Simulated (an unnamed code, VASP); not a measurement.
Two plane-wave programs on Co2PdO4

```
CELL_PARAMETERS angstrom
2.81486 0.00000 0.00000
-1.40743 2.43774 0.00000
0.00000 0.00000 22.78090
ATOMIC_POSITIONS crystal
O 0.00000 0.00000 0.33165
O 0.66667 0.33333 0.41313
O 0.66667 0.33333 0.58687
O 0.33333 0.66667 0.66835
Co 0.33333 0.66667 0.37026
Co 0.00000 0.00000 0.62974
Pd 0.66667 0.33333 0.50000
```

Alike in both runs: functional PBEsol; k mesh 12 × 12 × 1; occupations gaussian, width 0.1 eV; no spin polarisation.

The unnamed code relaxed the structure, and its values are those at the end. VASP's run is a single point on that final structure, the one shown.

```csv
,VASP,unnamed code
version,VASP 6.6.1,unnamed code
potentials or method,"VASP PAW PBE potentials, release 64 (O, Co, Pd)","scalar-relativistic, plane waves, PAW"
plane-wave cutoff (eV),520,420
valence electrons in the cell,52,76
```

The unnamed code gave:

```
gap on the k mesh at the Fermi level (eV)  : none
rms of the force components (eV/Å)         : 0.002
work function, face that differs most (eV) : 7.27
```

**Question.** What did VASP give for the same quantities?

**Answer.** gap on the k mesh at the Fermi level (eV): none; rms of the force components (eV/Å): 0.017; work function, face that differs most (eV): 7.33.

VASP's potentials were made for PBE, not for PBEsol. A gap of «none» marks a metal or a gap that the smearing closes. VASP's potentials hold 52 valence electrons a cell and the unnamed code's 76, so a difference there can come from the potentials and not from the codes.
